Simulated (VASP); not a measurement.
# BeZn3Te4 in VASP: notebook, part 2 of 2

VASP 6.6.1.

## 4. Single point, PBE

INCAR

```
ALGO = Normal
EDIFF = 1E-6
ENCUT = 520
GGA = PE
ISIF = 2
ISMEAR = 0
LASPH = T
LCHARG = F
LREAL = Auto
LWAVE = F
NBANDS = 76
NELM = 80
PREC = Accurate
SIGMA = 0.2
```

KPOINTS

```
k-points
0
Gamma
  2 3 3
```

POSCAR

```
BeZn3Te4
1.0
    8.5767407035      0.0000000000      0.0000000000
    0.0000000000      7.3517522839      0.0000000000
    0.0000000000      0.0000000000      7.0189419219
Be Zn Te
2 6 8
Direct
    0.5000000000      0.1698768527      0.4991295729
    0.0000000000      0.8301231473     -0.0008704271
    0.0000000000      0.1589931826      0.5010243309
    0.7511866822      0.3316835004      0.0013001883
    0.2488133178      0.3316835004      0.0013001883
    0.5000000000      0.8410068174      0.0010243309
    0.2511866822      0.6683164996      0.5013001883
    0.7488133178      0.6683164996      0.5013001883
    0.2622653087      0.3240425682      0.3821246602
    0.7377346913      0.3240425682      0.3821246602
    0.0000000000      0.1451921439      0.8820204338
    0.5000000000      0.1737384157      0.8509759654
    0.7622653087      0.6759574318      0.8821246602
    0.2377346913      0.6759574318      0.8821246602
    0.0000000000      0.8262615843      0.3509759654
    0.5000000000      0.8548078561      0.3820204338
```

Potentials or basis: VASP PAW PBE potentials, release 64 (Be, Zn, Te).

The run is started by

```console
> cat potpaw_PBE.64/Be/POTCAR potpaw_PBE.64/Zn/POTCAR potpaw_PBE.64/Te/POTCAR > POTCAR
> mpirun -np 1 vasp_std > vasp.out
```

OUTCAR:

```text
EDIFF = 1E-6
   ENCUT = 520
   GGA = PE
   ISIF = 2
   ISMEAR = 0
   LASPH = T
   LREAL = Auto
   NELM = 80
   PREC = Accurate

 ion  position               nearest neighbor table
   1  0.500  0.170  0.499-  16 2.46  12 2.47   9 2.47  10 2.47
   2  0.000  0.830  0.999-  11 2.46  15 2.47  14 2.47  13 2.47
   3  0.000  0.159  0.501-  15 2.66  11 2.68   9 2.69  10 2.69
   4  0.751  0.332  0.001-  12 2.67  13 2.67  11 2.67  10 2.68
   5  0.249  0.332  0.001-  12 2.67  14 2.67  11 2.67   9 2.68
   6  0.500  0.841  0.001-  12 2.66  16 2.68  14 2.69  13 2.69
[... 8 lines left out ...]
  15  0.000  0.826  0.351-   2 2.47   3 2.66   7 2.67   8 2.67
  16  0.500  0.855  0.382-   1 2.46   7 2.67   8 2.67   6 2.68

  LATTYP: Found a simple orthorhombic cell.
 ALAT       =     7.0189419219
 B/A-ratio  =     1.0474160302
 C/A-ratio  =     1.2219421102

  Lattice vectors:

 A1 = (   0.0000000000,   0.0000000000,  -7.0189419219)
 A2 = (   0.0000000000,   7.3517522839,   0.0000000000)
 A3 = (   8.5767407035,   0.0000000000,   0.0000000000)

Analysis of symmetry for initial positions (statically):
[... 195 lines left out ...]
  band No.  band energies     occupation
      1      -8.3928      2.00000
      2      -7.5928      2.00000
      3      -7.4873      2.00000
      4      -7.4422      2.00000
      5      -7.4268      2.00000
      6      -7.1465      2.00000
[... 605 lines left out ...]
     73       7.7333      0.00000
     74       7.8535      0.00000
 [bands above 74 left out]

------------------------ aborting loop because EDIFF is reached ----------------------------------------

  FORCE on cell =-STRESS in cart. coord.  units (eV):
  Direction    XX          YY          ZZ          XY          YZ          ZX
  --------------------------------------------------------------------------------------
  -------------------------------------------------------------------------------------
  Total        0.1555444      0.5774440      0.2677743      0.0000000      0.0000000      0.0000000
  in kB        0.5630931      2.0904301      0.9693815      0.0000000      0.0000000      0.0000000
  external PRESSURE =       1.2076349 kB  Pullay stress =       0.0000000 kB

 VOLUME and BASIS-vectors are now :
 -----------------------------------------------------------------------------
  energy-cutoff  :      520.00
  volume of cell :      442.57
      direct lattice vectors                 reciprocal lattice vectors
     8.576740704  0.000000000  0.000000000     0.116594407  0.000000000  0.000000000
     0.000000000  7.351752284  0.000000000     0.000000000  0.136021993  0.000000000
     0.000000000  0.000000000  7.018941922     0.000000000  0.000000000  0.142471616

 POSITION                                       TOTAL-FORCE (eV/Angst)
 -----------------------------------------------------------------------------------
      4.28837      1.24889      3.50336         0.000000     -0.005976     -0.008312
      0.00000      6.10286      7.01283         0.000000      0.005976     -0.008312
      0.00000      1.16888      3.51666         0.000000     -0.022144      0.013970
      6.44273      2.43845      0.00913        -0.006329     -0.015604      0.003777
      2.13401      2.43845      0.00913         0.006329     -0.015604      0.003777
      4.28837      6.18287      0.00719         0.000000      0.022144      0.013970
[... 8 lines left out ...]
      0.00000      6.07447      2.46348         0.000000     -0.011705      0.009645
      4.28837      6.28434      2.68138         0.000000     -0.026458     -0.004724
 -----------------------------------------------------------------------------------
    total drift:                                0.000000      0.000000      0.002854

  FREE ENERGIE OF THE ION-ELECTRON SYSTEM (eV)
  ---------------------------------------------------
  free  energy   TOTEN  =       -46.0621302001 eV

  energy  without entropy=      -46.0621301986  energy(sigma->0) =      -46.06213020
```

OSZICAR:

```text
N       E                     dE             d eps       ncg     rms          rms(c)
DAV:   1     0.857506868405E+03    0.85751E+03   -0.51126E+04  1216   0.162E+03
DAV:   2     0.676746816049E+02   -0.78983E+03   -0.75880E+03  1224   0.367E+02
DAV:   3    -0.424797293753E+02   -0.11015E+03   -0.10760E+03  1380   0.135E+02
DAV:   4    -0.475886324032E+02   -0.51089E+01   -0.50849E+01  1424   0.267E+01
DAV:   5    -0.477177193419E+02   -0.12909E+00   -0.12900E+00  1504   0.408E+00    0.120E+01
DAV:   6    -0.460960675262E+02    0.16217E+01   -0.49787E+00  1636   0.292E+01    0.889E+00
DAV:   7    -0.460553505269E+02    0.40717E-01   -0.22677E+00  1456   0.568E+00    0.387E+00
DAV:   8    -0.460595588985E+02   -0.42084E-02   -0.93083E-02  1384   0.227E+00    0.127E+00
DAV:   9    -0.460617979051E+02   -0.22390E-02   -0.23976E-02  1512   0.244E+00    0.465E-01
DAV:  10    -0.460614708505E+02    0.32705E-03   -0.70503E-03  1424   0.145E+00    0.207E-01
DAV:  11    -0.460620974351E+02   -0.62658E-03   -0.37341E-03  1384   0.318E-01    0.789E-02
DAV:  12    -0.460621101484E+02   -0.12713E-04   -0.88730E-04  1360   0.368E-01    0.511E-02
DAV:  13    -0.460621023489E+02    0.77995E-05   -0.30363E-04  1480   0.191E-01    0.225E-02
DAV:  14    -0.460621191993E+02   -0.16850E-04   -0.38100E-05  1424   0.659E-02    0.130E-02
DAV:  15    -0.460621291668E+02   -0.99675E-05   -0.24053E-05  1280   0.637E-02    0.695E-03
DAV:  16    -0.460621302807E+02   -0.11139E-05   -0.73083E-06  1392   0.184E-02    0.422E-03
DAV:  17    -0.460621302001E+02    0.80567E-07   -0.22439E-06   804   0.201E-02
   1 F= -.46062130E+02 E0= -.46062130E+02  d E =-.151073E-08
```

stdout:

```text
POSCAR found type information on POSCAR BeZnTe
 POSCAR found :  3 types and      16 ions
 scaLAPACK will be used
 LDA part: xc-table for (Slater+PW92), standard interpolation
 POSCAR, INCAR and KPOINTS ok, starting setup
 FFT: planning ... GRIDC
 FFT: planning ... GRID_SOFT
 FFT: planning ... GRID
 WAVECAR not read
 entering main loop
```

Wall time 11 min (1 thread of Intel Xeon 8259CL, shared host); peak memory 0.51 GiB.

Results:

```
Free energy            : -46.0621 eV
Pressure               : 0.1 GPa
Largest force          : 0.039 eV/Å
Band gap on the k mesh : 1.61 eV
```

Forces on the atoms (eV/Å):
```
Be   0.000 -0.006 -0.008
Be   0.000  0.006 -0.008
Zn   0.000 -0.022  0.014
Zn  -0.006 -0.016  0.004
Zn   0.006 -0.016  0.004
Zn   0.000  0.022  0.014
Zn  -0.006  0.016  0.004
Zn   0.006  0.016  0.004
Te   0.033  0.017 -0.009
Te  -0.033  0.017 -0.009
Te   0.000  0.026 -0.005
Te   0.000  0.012  0.010
Te   0.033 -0.017 -0.009
Te  -0.033 -0.017 -0.009
Te   0.000 -0.012  0.010
Te   0.000 -0.026 -0.005
```

Stress tensor (GPa, compression positive):
```
0.06 0.00 0.00
0.00 0.21 0.00
0.00 0.00 0.10
```

Caveat: spin-orbit coupling is left out, which moves the levels of the heavy elements. A k mesh can miss the band edges.

## 5. Summary

| cell | k mesh | smearing | gap on the mesh (eV) | pressure (GPa) | largest force (eV/Å) |
| --- | --- | --- | --- | --- | --- |
| a = 7.024, b = 7.382, c = 8.527 Å, 16 atoms, atomic positions A | 2 × 2 × 2 | gaussian 0.1 eV | 1.61 | 0.1 | 0.07 |
| a = 7.013, b = 7.360, c = 8.568 Å, 16 atoms, atomic positions B | 2 × 2 × 2 | gaussian 0.1 eV | 1.62 | 0.1 | 0.01 |
| a = 8.577, b = 7.352, c = 7.019 Å, 16 atoms, atomic positions C | 2 × 3 × 3 | gaussian 0.2 eV | 1.61 | 0.1 | 0.04 |

Alike in all rows: task single point; level PBE; potentials or basis VASP PAW PBE potentials, release 64 (Be, Zn, Te); no spin polarisation; cutoff (eV) 520.

Caveats: some runs use coarse meshes; spin-orbit coupling is left out, which moves the levels of the heavy elements.

Absolute energies hang on the potentials; compare differences alone.
